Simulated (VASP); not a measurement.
Set up this calculation in VASP 6.6.1, as the native input.

| Property | Result |
| --- | --- |
| Task | single point |
| Functional | PBE |
| Potentials or basis | VASP PAW PBE potentials, release 64 (Ta_pv, Pt, S) |
| Cutoff | 500 eV |
| k mesh | 8 × 8 × 8 |
| Occupations | gaussian, width 0.1 eV |
| Spin | no spin polarisation |
| Dipole correction | no |
| Further INCAR settings | ALGO = Normal; EDIFF = 1e-06; NBANDS = 28 |

The structure of TaPtS3 lies in POSCAR:

```
TaPtS3
1.0
    4.7479414515      0.0000000000      0.0000000000
    0.0000000000      4.7479414515      0.0000000000
    0.0000000000      0.0000000000      4.7479414515
Ta Pt S
1 1 3
Direct
    0.5000000000      0.5000000000      0.5000000000
    0.0000000000      0.0000000000      0.0000000000
    0.5000000000      0.5000000000      0.0000000000
    0.5000000000      0.0000000000      0.5000000000
    0.0000000000      0.5000000000      0.5000000000
```

The cell was generated, and may not be a known phase.

These files were run (other wordings do the same):

INCAR

```
PREC     = Accurate       # precision mode
ENCUT    = 500            # plane-wave cutoff, eV
EDIFF    = 1E-6           # SCF threshold, eV
ISMEAR   = 0              # smearing method
SIGMA    = 0.1            # smearing width, eV
LREAL    = False          # projectors in reciprocal space
LASPH    = True           # aspherical terms in the spheres
NELM     = 120            # most SCF steps
ALGO     = Normal         # electronic algorithm
ISIF     = 2              # what is computed and relaxed
LWAVE    = False          # write WAVECAR
LCHARG   = True           # write CHGCAR
GGA      = PE             # functional
LELF     = True           # ELF
LVHAR    = True         
NBANDS   = 28             # bands
GGA_COMPAT= False
```

KPOINTS

```
regular mesh
0
Gamma
  8 8 8
```

Potentials or basis: VASP PAW PBE potentials, release 64 (Ta_pv, Pt, S).

Run with:

```console
$ cat potpaw_PBE.64/Ta_pv/POTCAR potpaw_PBE.64/Pt/POTCAR potpaw_PBE.64/S/POTCAR > POTCAR
$ mpirun -np 1 vasp_std > vasp.out
```

Results of the run:

The pressure is 0.0 GPa. The band gap on the k mesh is zero (an odd number of electrons rules out a gap without spin polarisation).

Caveat: spin-orbit coupling is left out, which moves the levels of the heavy elements; an odd number of electrons without spin polarisation forces a metal; a magnetic or distorted state may lie lower.

Run time: 67 s on 1 thread of Intel(R) Xeon(R) Processor (Emerald Rapids), with other jobs on the host, peak memory 0.27 GiB.
